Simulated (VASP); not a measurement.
# NiO (Fm-3m) in VASP: single point with PBE+D3(BJ)

Aim: the single point of NiO with PBE+D3(BJ).

Program: VASP 6.6.1. These are calculated values, not measurements. Logs are shortened: lines on timing, memory, paths and dates and some standing lists are left out, and cuts for length are marked.

## 1. The cell of the first run

Symmetry: Fm-3m, No. 225, cubic system. Conventional cell: a = 4.172 Å, b = 4.172 Å, c = 4.172 Å, α = 90.00°, β = 90.00°, γ = 90.00°. Within 2.8 Å of Ni (site symmetry m-3m) lie 6 O at 2.09 Å. Within 2.8 Å of O (site symmetry m-3m) lie 6 Ni at 2.09 Å.

## 2. Single point, PBE+D3(BJ), collinear spin, ferromagnetic start

INCAR reads:

```
SYSTEM = NiO
ALGO = Normal
EDIFF = 1E-6
ENCUT = 600
GGA = PE
GGA_COMPAT = .FALSE.
ISIF = 2
ISMEAR = -1
ISPIN = 2
IVDW = 12
LASPH = .TRUE.
LCHARG = .FALSE.
LMAXMIX = 4
LORBIT = 11
LREAL = .FALSE.
LWAVE = .FALSE.
MAGMOM = 2 0
NBANDS = 19
NELM = 200
PREC = Accurate
SIGMA = 0.15
```

KPOINTS reads:

```
k-points
0
G
  13 13 13
  0 0 0
```

POSCAR reads:

```
NiO
1.0
    0.0000000000      2.0859000000      2.0859000000
    2.0859000000      0.0000000000      2.0859000000
    2.0859000000      2.0859000000      0.0000000000
Ni O
1 1
Direct
    0.0000000000      0.0000000000      0.0000000000
    0.5000000000      0.5000000000      0.5000000000
```

Potentials or basis: VASP PAW PBE potentials, release 64 (Ni, O).

Launch:

```console
> cat potpaw_PBE.64/Ni/POTCAR potpaw_PBE.64/O/POTCAR > POTCAR
> mpirun -np 1 vasp_std > vasp.out
```

OUTCAR:

```text
SYSTEM = NiO
   EDIFF = 1E-6
   ENCUT = 600
   GGA = PE
   ISIF = 2
   ISMEAR = -1
   ISPIN = 2
   IVDW = 12
   LASPH = .TRUE.
   LORBIT = 11
   LREAL = .FALSE.
   NELM = 200
   PREC = Accurate
 IVDW          = 12

 ion  position               nearest neighbor table
   1  0.000  0.000  0.000-   2 2.09   2 2.09   2 2.09   2 2.09   2 2.09   2 2.09
   2  0.500  0.500  0.500-   1 2.09   1 2.09   1 2.09   1 2.09   1 2.09   1 2.09

  LATTYP: Found a face centered cubic cell.
 ALAT       =     4.1718000000

  Lattice vectors:

 A1 = (   0.0000000000,   2.0859000000,   2.0859000000)
 A2 = (   2.0859000000,   0.0000000000,   2.0859000000)
 A3 = (   2.0859000000,   2.0859000000,   0.0000000000)

Analysis of symmetry for initial positions (statically):
=====================================================================
 Subroutine PRICEL returns:
 Original cell was already a primitive cell.

 Routine SETGRP: Setting up the symmetry group for a
 face centered cubic supercell.

 Subroutine GETGRP returns: Found 48 space group operations
 (whereof 48 operations were pure point group operations)
 out of a pool of 48 trial point group operations.

The static configuration has the point symmetry O_h .

Analysis of symmetry for dynamics (positions and initial velocities):
=====================================================================
 Subroutine PRICEL returns:
 Original cell was already a primitive cell.

 Routine SETGRP: Setting up the symmetry group for a
 face centered cubic supercell.

 Subroutine GETGRP returns: Found 48 space group operations
 (whereof 48 operations were pure point group operations)
 out of a pool of 48 trial point group operations.

The dynamic configuration has the point symmetry O_h .

Analysis of structural, dynamic, and magnetic symmetry:
=====================================================================
 Subroutine PRICEL returns:
 Original cell was already a primitive cell.

 Routine SETGRP: Setting up the symmetry group for a
 face centered cubic supercell.

 Subroutine GETGRP returns: Found 48 space group operations
 (whereof 48 operations were pure point group operations)
 out of a pool of 48 trial point group operations.

The overall configuration has the point symmetry O_h .

 Subroutine INISYM returns: Found 48 space group operations
 (whereof 48 operations are pure point group operations),
 and found     1 'primitive' translations

----------------------------------------------------------------------------------------

[... 114 lines left out ...]
  Fermi-wavevector in a.u.,A,eV,Ry     =   1.569681  2.966267 33.523364  2.463898
  Thomas-Fermi vector in A             =   2.671527
   LORBIT       =     11    0 simple, 1 ext, 2 COOP (PROOUT), +10 PAW based schemes
   GGA     = PE    functional components
   LHFCALC =     F    Hartree Fock is set to
   AEXX    =    0.0000 exact exchange contribution
   IVDW    =    12    specifies the selected vdW correction
   LEPSILON=     F    determine dielectric tensor
   LRPA    =     F    only Hartree local field effects (RPA)
 spin polarized calculation
  energy-cutoff  :      600.00
  volume of cell :       18.15
 maximum number of plane-waves:       620
   NGX = 11   NGY = 11   NGZ = 11

 number of electron      16.0000001 magnetization       1.5414915

 Free energy of the ion-electron system (eV)
  ---------------------------------------------------
  ext. energy  EPLUGINS =         0.00000000
  ---------------------------------------------------
  free energy    TOTEN  =       -11.51968245 eV

  energy without entropy =      -11.41418805  energy(sigma->0) =      -11.46693525

 E-fermi :   7.9677     XC(G=0): -12.7008

 val. band max:        7.9290385782   @ k =  -0.1538   0.2308   0.0769
 cond. band min:       7.9831364870   @ k =  -0.4615   0.1538   0.0000
 fundamental gap:      0.0540979088
 Fermi energy:         7.9676716197

 spin component 1

 k-point     1 :       0.0000    0.0000    0.0000
  band No.  band energies     occupation
      1     -12.4815      1.00000
      2       4.9026      1.00000
      3       4.9026      1.00000
      4       4.9026      1.00000
      5       5.0165      1.00000
      6       5.0166      1.00000
[... 517 lines left out ...]
     18      37.5969      0.00000
     19      39.2475      0.00000

 [... further k-points ...]

 spin component 2

 k-point     1 :       0.0000    0.0000    0.0000
  band No.  band energies     occupation
      1     -12.1196      1.00000
      2       5.3207      1.00000
      3       5.3207      1.00000
      4       5.3207      1.00000
      5       6.1291      1.00000
      6       6.1292      1.00000
[... 517 lines left out ...]
     18      37.8850      0.00000
     19      39.6387      0.00000

 [... further k-points ...]

------------------------ aborting loop because EDIFF is reached ----------------------------------------

 Edisp (eV)   -0.53264

 E8    (eV) :    -0.2024

  FORCE on cell =-STRESS in cart. coord.  units (eV):
  Direction    XX          YY          ZZ          XY          YZ          ZX
  --------------------------------------------------------------------------------------
  -------------------------------------------------------------------------------------
  Total       0.12231     0.12231     0.12231    -0.00000     0.00000     0.00000
  in kB      10.79603    10.79603    10.79603    -0.00000     0.00000     0.00000
  external pressure =       10.80 kB  Pullay stress =        0.00 kB

 VOLUME and BASIS-vectors are now :
 -----------------------------------------------------------------------------
  energy-cutoff  :      600.00
  volume of cell :       18.15
      direct lattice vectors                 reciprocal lattice vectors
     0.000000000  2.085900000  2.085900000    -0.239704684  0.239704684  0.239704684
     2.085900000  0.000000000  2.085900000     0.239704684 -0.239704684  0.239704684
     2.085900000  2.085900000  0.000000000     0.239704684  0.239704684 -0.239704684

 POSITION                                       TOTAL-FORCE (eV/Angst)
 -----------------------------------------------------------------------------------
      0.00000      0.00000      0.00000         0.000000     -0.000000      0.000000
      2.08590      2.08590      2.08590        -0.000000      0.000000     -0.000000
 -----------------------------------------------------------------------------------
    total drift:                                0.000000     -0.000000     -0.000000

  FREE ENERGIE OF THE ION-ELECTRON SYSTEM (eV)
  ---------------------------------------------------
  free  energy   TOTEN  =       -12.0523190920 eV

  energy  without entropy=      -11.9468246887  energy(sigma->0) =      -11.99957189

 total charge

# of ion       s       p       d       tot
------------------------------------------
    1        0.332   0.404   8.269   9.005
    2        1.556   3.415   0.000   4.971
--------------------------------------------------
tot          1.888   3.819   8.269  13.976

 magnetization (x)

# of ion       s       p       d       tot
------------------------------------------
    1        0.011   0.014   1.261   1.286
    2        0.025   0.194   0.000   0.219
--------------------------------------------------
tot          0.036   0.208   1.261   1.505
```

OSZICAR:

```text
N       E                     dE             d eps       ncg     rms          rms(c)
DAV:   1     0.931654638090E+02    0.93165E+02   -0.81778E+03  6774   0.121E+03
DAV:   2    -0.784799910469E+01   -0.10101E+03   -0.87820E+02  6587   0.255E+02
DAV:   3    -0.138803022442E+02   -0.60323E+01   -0.58133E+01  7331   0.619E+01
DAV:   4    -0.139371600917E+02   -0.56858E-01   -0.56797E-01  7087   0.582E+00
DAV:   5    -0.139379979678E+02   -0.83788E-03   -0.83779E-03  7307   0.703E-01    0.150E+01
DAV:   6    -0.128623922183E+02    0.10756E+01   -0.13085E+01  8397   0.615E+01    0.189E+01
DAV:   7    -0.115589389065E+02    0.13035E+01   -0.46585E+00  8234   0.488E+01    0.611E+00
DAV:   8    -0.115210147563E+02    0.37924E-01   -0.22064E-01  8187   0.676E+00    0.349E+00
DAV:   9    -0.115191300518E+02    0.18847E-02   -0.20409E-02  8927   0.189E+00    0.105E+00
DAV:  10    -0.115194043684E+02   -0.27432E-03   -0.30367E-03  6977   0.695E-01    0.200E-01
DAV:  11    -0.115196375223E+02   -0.23315E-03   -0.27570E-04  8566   0.303E-01    0.143E-01
DAV:  12    -0.115196758011E+02   -0.38279E-04   -0.18649E-04  8669   0.306E-01    0.393E-02
DAV:  13    -0.115196855398E+02   -0.97388E-05   -0.40790E-05  7141   0.599E-02    0.178E-02
DAV:  14    -0.115196828586E+02    0.26812E-05   -0.24175E-06  6267   0.400E-02    0.104E-02
DAV:  15    -0.115196824512E+02    0.40739E-06   -0.23543E-06  6260   0.264E-02
   1 F= -.12052319E+02 E0= -.11999572E+02  d E =-.105494E+00  mag=     1.5420
```

stdout:

```text
POSCAR found type information on POSCAR NiO
 POSCAR found :  2 types and       2 ions
 scaLAPACK will be used
 LDA part: xc-table for (Slater+PW92), standard interpolation
 POSCAR, INCAR and KPOINTS ok, starting setup
 FFT: planning ... GRIDC
 FFT: planning ... GRID_SOFT
 FFT: planning ... GRID
 WAVECAR not read
 entering main loop
```

Wall time 2.7 min (1 thread of Intel Xeon 8259CL, shared host); peak memory 0.17 GiB.

What came out:

```
Free energy                                           : -12.0523 eV
Pressure                                              : 1.1 GPa
Net moment                                            : 1.54 μB per cell
Site moments                                          : Ni +1.29; O +0.22 μB
Valence electrons inside the program's atomic spheres : Ni 9.01; O 4.97
Dispersion energy per atom                            : -0.266 eV
```

Levels at points of the mesh, in eV from the Fermi level:
Spin up:
```tsv
k point	band 5	band 6	band 7	band 8	band 9	band 10	band 11	band 12	band 13	band 14
(0.00, 0.00, 0.00)	-2.95	-2.95	-2.57	-2.57	-2.57	1.54	17.84	18.95	18.95	18.95
```
Spin down:
```tsv
k point	band 3	band 4	band 5	band 6	band 7	band 8	band 9	band 10	band 11	band 12
(0.00, 0.00, 0.00)	-2.65	-2.65	-1.84	-1.84	-1.84	-0.71	-0.71	1.84	17.79	19.14
```

Caveat: a cell with one magnetic atom can't hold antiferromagnetic order, which such compounds often take; semilocal functionals often make such compounds metallic where correlation or magnetic order opens a gap, which also shifts bond lengths. With open d or f shells a metallic result of PBE can be an artefact of self-interaction; +U or a hybrid may open a gap.
